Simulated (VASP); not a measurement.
# Zr: single point with PBEsol

Crystal: Zr.

```
Zr
1.0
     0.00000    2.34520    2.16480
     2.34520    0.00000    2.16480
     2.34520    2.34520    0.00000
Zr
1
Direct
  0.00000 0.00000 0.00000
```

This cell differs from its parent crystal: strain +0.040 along x and y, -0.040 along z.

```json
{
  "Program": "VASP 6.6.1",
  "Task": "single point",
  "Functional": "PBEsol",
  "Potentials or basis": "VASP PAW PBE potentials, release 64 (Zr_sv)",
  "Cutoff": "520 eV",
  "k mesh": "18 × 18 × 18",
  "Occupations": "gaussian, width 0.15 eV",
  "Spin": "no spin polarisation",
  "Dipole correction": "no",
  "Further INCAR settings": "ALGO = Normal; EDIFF = 1e-07; NBANDS = 12"
}
```

```json
{
 "Pressure": "-5.9 GPa",
 "Band gap on the k mesh": "zero (bands 6 and 7 overlap by 1.48 eV)"
}
```

Stress tensor (GPa, compression positive):
```
-6.64  0.00  0.00
 0.00 -6.64  0.00
 0.00  0.00 -4.40
```

Levels at points of the mesh, in eV from the Fermi level:
| k point | band 4 | band 5 | band 6 | band 7 | band 8 | band 9 |
| --- | --- | --- | --- | --- | --- | --- |
| (0.00, 0.00, 0.00) | -26.19 | -5.50 | 0.78 | 0.78 | 1.54 | 2.77 |
| (0.50, 0.00, 0.00) | -26.26 | -2.87 | 0.38 | 1.07 | 1.31 | 4.80 |
| (0.50, 0.50, 0.00) | -26.59 | -2.84 | -2.20 | 3.74 | 5.05 | 5.57 |
| (0.50, 0.00, 0.50) | -26.41 | -2.88 | -1.97 | 2.50 | 4.98 | 5.17 |

It took 60 s on 1 thread of Intel(R) Xeon(R) 6975P-C (Granite Rapids), on a shared host, peak memory 0.23 GiB.

Caveat: the cell differs from its parent crystal (strain +0.040 along x and y, -0.040 along z); the cell stands under tension; the PAW data sets were made with another functional, which shifts forces and pressure a little.
